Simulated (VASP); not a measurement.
# Si7ClO15 (a cell with a defect) in VASP: notebook

Aim: see how the results for Si7ClO15 (a cell with a defect) move with the level of theory and the settings. Levels: PBE, r2SCAN. Tasks: single point.

Everything below comes from runs of VASP 6.6.1. Logs are shortened: lines on timing, memory, paths and dates and some standing lists are left out, and cuts for length are marked.

## 1. The cell of the first run

The cell holds a defect, 23 atoms: a = 8.726 Å, b = 8.726 Å, c = 7.186 Å, α = 65.69°, β = 65.69°, γ = 48.63°.

## 2. Single point, PBE, collinear spin

INCAR reads:

```
PREC = Accurate
ENCUT = 520
EDIFF = 1E-6
ISMEAR = -1
SIGMA = 0.01
LREAL = F
LASPH = T
NELM = 200
ALGO = Normal
ISIF = 2
LWAVE = F
LCHARG = F
ISPIN = 2
MAGMOM = 0 0 0 0 0 0 0 0 0.03 0 0 0.01 0 0.27 0.02 0.22 0 0.01 0.19 0 0.01 0 0
LORBIT = 11
NUPDOWN = 1.0
GGA = PE
NELECT = 127.0
NBANDS = 84
GGA_COMPAT = F
```

KPOINTS reads:

```
Automatic mesh
0
Gamma
  1 1 1
```

POSCAR reads:

```
Si7ClO15
1.0
    0.0000000000      5.0813926894      7.0944098913
    5.0813926894      0.0000000000      7.0944098913
    5.0813926894      5.0813926894      0.0000000000
Si O Cl
7 15 1
Direct
    0.2537818940      0.2531923350      0.4454544491
    0.7384617435      0.7504828660      0.9586681506
    0.0538938441      0.7002072611      0.1359248457
    0.6020023489      0.1447044887      0.5950033937
    0.4135776195      0.8351678256      0.3651523934
    0.9442526944      0.3028866554      0.8924403926
    0.0080989744     -0.0078814491      0.3070422717
    0.1367835518      0.2412741658      0.6870115396
    0.5218078961      0.8050589032      0.1198309705
    0.9423387324      0.8640924916      0.2876329875
    0.4718639607      0.2077433187      0.4351775911
    0.8636940056      0.7768948358      1.0431177661
    0.2089621689      0.8360772854      0.4171173389
    0.7628275000      0.3010560628      0.8969038050
    0.0595442360      0.1276504648      0.0914716561
    0.5823119846      0.6644362329      0.5049472294
    0.3072662359      0.0810177782      0.3509525348
    0.8800427101      0.5207614860      0.9129858700
    0.2425649312      0.6925397867      0.9649535907
    0.8015884351      0.1499199766      0.4622216495
    0.1146982607      0.4776065237      0.3017355526
    0.6802928375      0.9141287169      0.7369914486
    0.4159559664      0.3583568178      0.7773945856
```

Potentials or basis: VASP PAW PBE potentials, release 64 (Si, O, Cl).

Started as:

```sh
$ cat potpaw_PBE.64/Si/POTCAR potpaw_PBE.64/O/POTCAR potpaw_PBE.64/Cl/POTCAR > POTCAR
$ mpirun -np 1 vasp_gam > vasp.out
```

OUTCAR:

```text
PREC = Accurate
   ENCUT = 520
   EDIFF = 1E-6
   ISMEAR = -1
   LREAL = F
   LASPH = T
   NELM = 200
   ISIF = 2
   ISPIN = 2
   LORBIT = 11
   NUPDOWN = 1.0
   GGA = PE
   NELECT = 127.0

 ion  position               nearest neighbor table
   1  0.254  0.253  0.445-  17 1.61   8 1.61  21 1.61  11 1.64   4 3.06
   2  0.738  0.750  0.959-  18 1.61   9 1.61  12 1.62  22 1.63   5 3.05   4 3.13
   3  0.054  0.700  0.136-  19 1.58  12 1.65  21 1.65  10 1.66   7 3.00
   4  0.602  0.145  0.595-  22 1.62  11 1.62  20 1.63  23 2.02   7 2.93   1 3.06   2 3.13
   5  0.414  0.835  0.365-  16 1.58  17 1.66   9 1.66  13 1.66   7 2.98   2 3.05
   6  0.944  0.303  0.892-  14 1.58  18 1.64   8 1.65  15 1.66   7 3.04
   7  0.008  0.992  0.307-  15 1.62  10 1.62  13 1.63  20 1.65   4 2.93   5 2.98   3 3.00   6 3.04

   8  0.137  0.241  0.687-   1 1.61   6 1.65
   9  0.522  0.805  0.120-   2 1.61   5 1.66
  10  0.942  0.864  0.288-   7 1.62   3 1.66
  11  0.472  0.208  0.435-   4 1.62   1 1.64
  12  0.864  0.777  0.043-   2 1.62   3 1.65
  13  0.209  0.836  0.417-   7 1.63   5 1.66
  14  0.763  0.301  0.897-   6 1.58
  15  0.060  0.128  0.091-   7 1.62   6 1.66
  16  0.582  0.664  0.505-   5 1.58
  17  0.307  0.081  0.351-   1 1.61   5 1.66
  18  0.880  0.521  0.913-   2 1.61   6 1.64
  19  0.243  0.693  0.965-   3 1.58
  20  0.802  0.150  0.462-   4 1.63   7 1.65
  21  0.115  0.478  0.302-   1 1.61   3 1.65
  22  0.680  0.914  0.737-   4 1.62   2 1.63
  23  0.416  0.358  0.777-   4 2.02

  LATTYP: Found a body centered tetragonal cell.
 ALAT       =     7.1861744571
 C/A-ratio  =     1.9744608021

  Lattice vectors:

 A1 = (  -5.0813926894,   0.0000000000,   7.0944098913)
 A2 = (   5.0813926894,   0.0000000000,   7.0944098913)
 A3 = (   0.0000000000,   5.0813926894,  -7.0944098913)

Analysis of symmetry for initial positions (statically):
=====================================================================
 Subroutine PRICEL returns:
 Original cell was already a primitive cell.

 Routine SETGRP: Setting up the symmetry group for a
 body centered tetragonal supercell.

 Subroutine GETGRP returns: Found  1 space group operations
 (whereof  1 operations were pure point group operations)
 out of a pool of 16 trial point group operations.

The static configuration has the point symmetry C_1 .

Analysis of symmetry for dynamics (positions and initial velocities):
=====================================================================
 Subroutine PRICEL returns:
 Original cell was already a primitive cell.

 Routine SETGRP: Setting up the symmetry group for a
 body centered tetragonal supercell.

 Subroutine GETGRP returns: Found  1 space group operations
 (whereof  1 operations were pure point group operations)
 out of a pool of 16 trial point group operations.

The dynamic configuration has the point symmetry C_1 .

Analysis of structural, dynamic, and magnetic symmetry:
=====================================================================
 Subroutine PRICEL returns:
 Original cell was already a primitive cell.

 Routine SETGRP: Setting up the symmetry group for a
 body centered tetragonal supercell.

 Subroutine GETGRP returns: Found  1 space group operations
 (whereof  1 operations were pure point group operations)
 out of a pool of 16 trial point group operations.

The overall configuration has the point symmetry C_1 .

 Subroutine INISYM returns: Found  1 space group operations
 (whereof  1 operations are pure point group operations),
 and found     1 'primitive' translations

----------------------------------------------------------------------------------------

                                     Primitive cell

  volume of cell :     366.3632

  direct lattice vectors                    reciprocal lattice vectors
     0.000000000  5.081392689  7.094409891    -0.098398221  0.098398221  0.070478025
[... 85 lines left out ...]
  0.000000  0.000000  0.000000      1.000000
   k-points           NKPTS =      1   k-points in BZ     NKDIM =      1   number of bands    NBANDS=     84
   number of dos      NEDOS =    301   number of ions     NIONS =     23
   total plane-waves  NPLWV = 264600
   dimension x,y,z NGX =    70 NGY =   70 NGZ =   54
   dimension x,y,z NGXF=   140 NGYF=  140 NGZF=  108
   ions per type =               7  15   1
   NGX,Y,Z   is equivalent  to a cutoff of  13.34, 13.34, 12.49 a.u.
   NGXF,Y,Z  is equivalent  to a cutoff of  26.67, 26.67, 24.98 a.u.
 SYSTEM =  unknown system
   PREC   = accura    normal or accurate (medium, high low for compatibility)
   ISTART =      0    job   : 0-new  1-cont  2-samecut
   ICHARG =      2    charge: 1-file 2-atom 10-const
   ISPIN  =      2    spin polarized calculation?
   LNONCOLLINEAR =      F non collinear calculations
   LSORBIT =      F    spin-orbit coupling
   LASPH  =      T    aspherical Exc in radial PAW
   ENCUT  =  520.0 eV  38.22 Ry    6.18 a.u.  16.23 16.23 13.36*2*pi/ulx,y,z
   NELM   =    200;   NELMIN=  2; NELMDL= -5     # of ELM steps
   EDIFF  = 0.1E-05   stopping-criterion for ELM
   LREAL  =      F    real-space projection
   EDIFFG = 0.1E-04   stopping-criterion for IOM
   NSW    =      0    number of steps for IOM
   IBRION =     -1    ionic relax: 0-MD 1-quasi-New 2-CG
   NFREE  =      0    steps in history (QN), initial steepest desc. (CG)
   ISIF   =      2    stress and relaxation
   ISYM   =      2    0-nonsym 1-usesym 2-fastsym
   POTIM  = 0.5000    time-step for ionic-motion
   TEBEG  =    0.0;   TEEND  =   0.0 temperature during run
   PSTRESS=    0.0 pullay stress
   NELECT =     127.0000    total number of electrons
   NUPDOWN=       1.0000    fix difference up-down
   EMIN   =  10.00;   EMAX   =-10.00  energy-range for DOS
   EFERMI =   0.00;   METHOD = LEGACY
   ISMEAR =    -1;   SIGMA  =   0.01  broadening in eV -4-tet -1-fermi 0-gaus
   EFERMI_NEDOS =   21; number of points for ismear=-14 and -15
   IALGO  =     38    algorithm
   IMIX   =      4    mixing-type and parameters
     AMIX     =   0.40;   BMIX     =  1.00
     AMIX_MAG =   1.60;   BMIX_MAG =  1.00
  volume/ion in A,a.u.               =      15.93       107.49
  Fermi-wavevector in a.u.,A,eV,Ry     =   1.150020  2.173223 17.994338  1.322546
  Thomas-Fermi vector in A             =   2.286687
   LORBIT       =     11    0 simple, 1 ext, 2 COOP (PROOUT), +10 PAW based schemes
   GGA     = PE    functional components
   LHFCALC =     F    Hartree Fock is set to
   AEXX    =    0.0000 exact exchange contribution
   IVDW    =     0    specifies the selected vdW correction
   LEPSILON=     F    determine dielectric tensor
   LRPA    =     F    only Hartree local field effects (RPA)
 spin polarized calculation
  energy-cutoff  :      520.00
  volume of cell :      366.36
 maximum number of plane-waves:      4932
 NGX is ok and might be reduce to    70

 number of electron     127.0000000 magnetization       0.9999998

 Free energy of the ion-electron system (eV)
  ---------------------------------------------------
  ext. energy  EPLUGINS =         0.00000000
  ---------------------------------------------------
  free energy    TOTEN  =      -165.44828499 eV

  energy without entropy =     -165.44822241  energy(sigma->0) =     -165.44825370

 E-fermi :   0.6582     XC(G=0):  -8.2320

 val. band max:        0.5785085600   @ k =   0.0000   0.0000   0.0000
 cond. band min:       0.7377652066   @ k =   0.0000   0.0000   0.0000
 fundamental gap:      0.1592566466
 Fermi energy:         0.6930559115

 spin component 1

 k-point     1 :       0.0000    0.0000    0.0000
  band No.  band energies     occupation
      1     -20.0820      1.00000
      2     -19.3555      1.00000
      3     -19.3246      1.00000
      4     -19.2179      1.00000
      5     -18.9786      1.00000
      6     -18.9391      1.00000
[... 67 lines left out ...]
     74       8.7563      0.00000
     75       8.8684      0.00000
 Fermi energy:         0.6581555671

 spin component 2

 k-point     1 :       0.0000    0.0000    0.0000
  band No.  band energies     occupation
      1     -20.0730      1.00000
      2     -19.3447      1.00000
      3     -19.3199      1.00000
      4     -19.2074      1.00000
      5     -18.9583      1.00000
      6     -18.9171      1.00000
[... 67 lines left out ...]
     74       8.7751      0.00000
     75       8.9127      0.00000
 [bands above 75 left out]

------------------------ aborting loop because EDIFF is reached ----------------------------------------

  FORCE on cell =-STRESS in cart. coord.  units (eV):
  Direction    XX          YY          ZZ          XY          YZ          ZX
  --------------------------------------------------------------------------------------
  -------------------------------------------------------------------------------------
  Total       18.7495643     15.2292506     16.3719568     -0.2093969     -0.2626129     -0.3859754
  in kB       81.9954916     66.6004751     71.5977513     -0.9157333     -1.1484572     -1.6879457
  external PRESSURE =      73.3979060 kB  Pullay stress =       0.0000000 kB

 VOLUME and BASIS-vectors are now :
 -----------------------------------------------------------------------------
  energy-cutoff  :      520.00
  volume of cell :      366.36
      direct lattice vectors                 reciprocal lattice vectors
     0.000000000  5.081392689  7.094409891    -0.098398221  0.098398221  0.070478025
     5.081392689  0.000000000  7.094409891     0.098398221 -0.098398221  0.070478025
     5.081392689  5.081392689  0.000000000     0.098398221  0.098398221 -0.070478025

 POSITION                                       TOTAL-FORCE (eV/Angst)
 -----------------------------------------------------------------------------------
      3.55010      3.55309      3.59668        -0.012769     -0.036404      0.030472
      8.68487      8.62378     10.56318        -0.064857     -0.038986      0.027448
      4.24872      0.96454      5.34990         0.013532     -0.016233     -0.082448
      3.75875      6.08246      5.29744         0.164336     -0.061149      0.025952
      6.09930      3.95703      8.85911         0.056851     -0.085397     -0.044711
      6.07393      9.33296      8.84772        -0.046727      0.033036      0.110806
[... 15 lines left out ...]
      8.38999      7.20178     11.31148         0.001884      0.052523     -0.028400
      5.77120      6.06388      5.49329        -0.122201     -0.013539      0.005208
 -----------------------------------------------------------------------------------
    total drift:                               -0.000026      0.001869     -0.000015

  FREE ENERGIE OF THE ION-ELECTRON SYSTEM (eV)
  ---------------------------------------------------
  free  energy   TOTEN  =      -165.4482849887 eV

  energy  without entropy=     -165.4482224062  energy(sigma->0) =     -165.44825370

 total charge

# of ion       s       p       d       tot
------------------------------------------
    1        0.645   1.005   0.000   1.650
    2        0.646   1.007   0.000   1.653
    3        0.662   1.003   0.000   1.665
    4        0.658   0.975   0.000   1.633
    5        0.664   1.002   0.000   1.667
    6        0.660   1.001   0.000   1.661
[... 15 lines left out ...]
   22        1.550   3.702   0.000   5.252
   23        1.610   3.583   0.000   5.193
--------------------------------------------------
tot         29.554  65.210   0.000  94.764

 magnetization (x)

# of ion       s       p       d       tot
------------------------------------------
    1       -0.000  -0.000   0.000  -0.000
    2       -0.000  -0.001   0.000  -0.001
    3       -0.001  -0.001   0.000  -0.002
    4       -0.000  -0.000   0.000  -0.000
    5       -0.001  -0.002   0.000  -0.003
    6       -0.002  -0.002   0.000  -0.003
[... 15 lines left out ...]
   22        0.000   0.001   0.000   0.001
   23       -0.000   0.000   0.000  -0.000
--------------------------------------------------
tot          0.006   0.771   0.000   0.776
```

It took 13 min on 1 thread of Intel Xeon 8481C, shared host; peak memory 0.8 GiB.

Results:

```yaml
Free_energy: -165.4483 eV
Largest_force: 0.177 eV/Å
Net_moment: 1.00 μB per cell
Site_moments: Si -0.00; O -0.00, +0.03, +0.00, +0.01, +0.27, +0.02, +0.23, +0.20 (each value once); Cl -0.00 μB
Valence_electrons_inside_the_program's_atomic_spheres: Si 1.65, 1.67, 1.63, 1.66 (each value once); O 5.26, 5.24, 5.23, 5.25, 5.22, 5.02, 5.03, 5.04 (each value once); Cl 5.19
```

Forces on the atoms (eV/Å):
```
Si  -0.013 -0.036  0.030
Si  -0.065 -0.039  0.027
Si   0.014 -0.016 -0.082
Si   0.164 -0.061  0.026
Si   0.057 -0.085 -0.045
Si  -0.047  0.033  0.111
Si   0.040  0.039 -0.023
O    0.025 -0.021 -0.029
O    0.064  0.031 -0.003
O   -0.014  0.009 -0.012
O    0.017  0.015 -0.047
O   -0.013  0.024  0.031
O    0.012 -0.006  0.005
O    0.015 -0.023 -0.055
O   -0.019 -0.035  0.018
O   -0.037  0.099 -0.006
O   -0.010  0.016  0.008
O    0.024 -0.010  0.001
O   -0.062 -0.039  0.064
O   -0.046  0.022  0.016
O    0.012  0.044 -0.014
O    0.002  0.053 -0.028
Cl  -0.122 -0.014  0.005
```

Caveat: the k points lie up to 0.98 Å⁻¹ apart, too coarse for converged energies, forces and pressures; the cell carries a net charge on a neutralising background, which shifts energy and pressure; the cell is charged against a uniform background, so pressure and absolute levels hang on convention; the total moment is fixed, so each spin has its own Fermi level and the state may be an excited one.

## 3. Single point, r2SCAN

POSCAR reads:

```
Si7ClO15
1.0
    0.0000000000      5.0813926894      7.0944098913
    5.0813926894      0.0000000000      7.0944098913
    5.0813926894      5.0813926894      0.0000000000
Si O Cl
7 15 1
Direct
    0.2503652989      0.2544973955      0.4511476519
    0.7338097876      0.7490153664      0.9632022991
    0.0555679245      0.6997281139      0.1335521859
    0.6071801106      0.1396978675      0.5951096180
    0.4160130361      0.8361894124      0.3625849855
    0.9387606161      0.2963948132      0.8977830384
    0.0116399755     -0.0092612447      0.3038834637
    0.1359580509      0.2470564532      0.6929526259
    0.5056598054      0.8277996972      0.1083687724
    0.9424682220      0.8646005267      0.2871519682
    0.4732320368      0.2020721541      0.4399925761
    0.8604430379      0.7682118672      1.0537522212
    0.2114018921      0.8332639482      0.4155901214
    0.7753564638      0.2762846665      0.8999688365
    0.0638851815      0.1298110671      0.0952826877
    0.5861837673      0.6692281453      0.4938138876
    0.2977775708      0.0855330192      0.3575494139
    0.8654633753      0.5194400794      0.9239196912
    0.2363471224      0.6951650972      0.9600203537
    0.8032361857      0.1494343237      0.4593693668
    0.1146832597      0.4793573344      0.3087359318
    0.6928277017      0.9072343027      0.7341030190
    0.4225629676      0.3530077246      0.7783768943
```

INCAR.step1 reads:

```
PREC = Accurate
ENCUT = 580
ISMEAR = -1
SIGMA = 0.01
LREAL = F
LASPH = T
NELM = 120
NELECT = 128.0
NBANDS = 80
GGA = PE
ALGO = Normal
EDIFF = 1E-5
LWAVE = T
LCHARG = F
GGA_COMPAT = F
```

INCAR.step2 reads:

```
PREC = Accurate
ENCUT = 580
EDIFF = 1E-6
ISMEAR = -1
SIGMA = 0.01
LREAL = F
LASPH = T
NELM = 120
ALGO = Normal
ISIF = 2
LWAVE = F
LCHARG = F
METAGGA = R2SCAN
LMIXTAU = T
NELECT = 128.0
NBANDS = 80
ISTART = 1
GGA_COMPAT = F
```

KPOINTS reads:

```
Automatic mesh
0
Gamma
  1 1 1
  0.25 0.25 0.25
```

Potentials or basis: VASP PAW PBE potentials, release 64 (Si, O, Cl).

Started as:

```sh
$ cat potpaw_PBE.64/Si/POTCAR potpaw_PBE.64/O/POTCAR potpaw_PBE.64/Cl/POTCAR > POTCAR
$ cp INCAR.step1 INCAR
$ mpirun -np 1 vasp_std > vasp.out
$ cp INCAR.step2 INCAR
$ mpirun -np 1 vasp_std > vasp.out
```

It took 14 min on 1 thread of Intel Xeon (Emerald Rapids), shared host; peak memory 0.74 GiB.

Results (log left out):

* Free energy: -212.4742 eV
* Largest force: 0.486 eV/Å

Forces on the atoms (eV/Å):
```
Si  -0.027 -0.026  0.029
Si  -0.059 -0.077  0.029
Si   0.098 -0.029 -0.115
Si  -0.091 -0.020  0.029
Si   0.000 -0.131 -0.010
Si  -0.013  0.120  0.142
Si   0.115  0.056 -0.006
O   -0.017 -0.181 -0.026
O    0.074  0.368  0.166
O   -0.231  0.055  0.338
O    0.239  0.133 -0.231
O   -0.151  0.071 -0.072
O   -0.010 -0.248  0.320
O    0.038  0.303  0.373
O    0.055 -0.200 -0.357
O    0.030 -0.464  0.036
O    0.023  0.256 -0.040
O    0.058 -0.075 -0.102
O    0.313 -0.010 -0.371
O   -0.304 -0.018 -0.338
O   -0.064  0.075  0.165
O    0.253  0.057  0.109
Cl  -0.329 -0.015 -0.068
```

Levels at points of the mesh, in eV from the Fermi level:
| k point | band 62 | band 63 | band 64 | band 65 | band 66 | band 67 |
| --- | --- | --- | --- | --- | --- | --- |
| (0.25, 0.25, 0.25) | -0.45 | -0.38 | -0.24 | 4.57 | 6.52 | 6.68 |

Caveat: the cell carries a net charge on a neutralising background, which shifts energy and pressure; the cell is charged against a uniform background, so pressure and absolute levels hang on convention; the PAW data sets were made with another functional, which shifts forces and pressure a little.
